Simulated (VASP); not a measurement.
A run of VASP 6.6.1 is set up as follows.

Contents of INCAR:

```
SYSTEM = Co
PREC     = Accurate       ! precision mode
ENCUT    = 520            ! plane-wave cutoff, eV
EDIFF    = 1E-6           ! SCF threshold, eV
ISMEAR   = 0              ! smearing method
SIGMA    = 0.05           ! smearing width, eV
LREAL    = .False.        ! projectors in reciprocal space
LASPH    = .True.         ! aspherical terms in the spheres
NELM     = 150            ! most SCF steps
ALGO     = Normal         ! electronic algorithm
ISIF     = 2              ! what is computed and relaxed
LWAVE    = .False.        ! write WAVECAR
LCHARG   = .False.        ! write CHGCAR
ISPIN    = 2              ! spin polarisation
MAGMOM   = 1.5 1.5        ! initial moments
LORBIT   = 11             ! projections on sites
LMAXMIX  = 4              ! l up to which the mixer works
NBANDS   = 20             ! bands
```

File KPOINTS:

```
Automatic mesh
0
Gamma
  20 20 12
  0 0 0
```

The input POSCAR:

```
Co
1.0
    2.4294651523      0.0000000000      0.0000000000
   -1.2147325761      2.1039785395      0.0000000000
    0.0000000000      0.0000000000      3.9179744593
Co
2
Direct
    0.3333333333      0.6666666667      0.2500000000
    0.6666666667      0.3333333333      0.7500000000
```

Potentials or basis: VASP PAW LDA potentials, release 64 (Co).

The run is started by

```console
$ cat potpaw_LDA.64/Co/POTCAR > POTCAR
$ mpirun -np 1 vasp_std > vasp.out
```

(1) Predict the net moment.

(2) Estimate the site moments.

Answers

(1) 2.98 μB per cell.

(2) Co +1.49 μB.

Time and hardware: the LDA single point behind this (2 atoms in its input) took 92 s on one MPI rank of Intel Xeon 6975P-C (Granite Rapids). The host was shared with other jobs, which can slow a run.
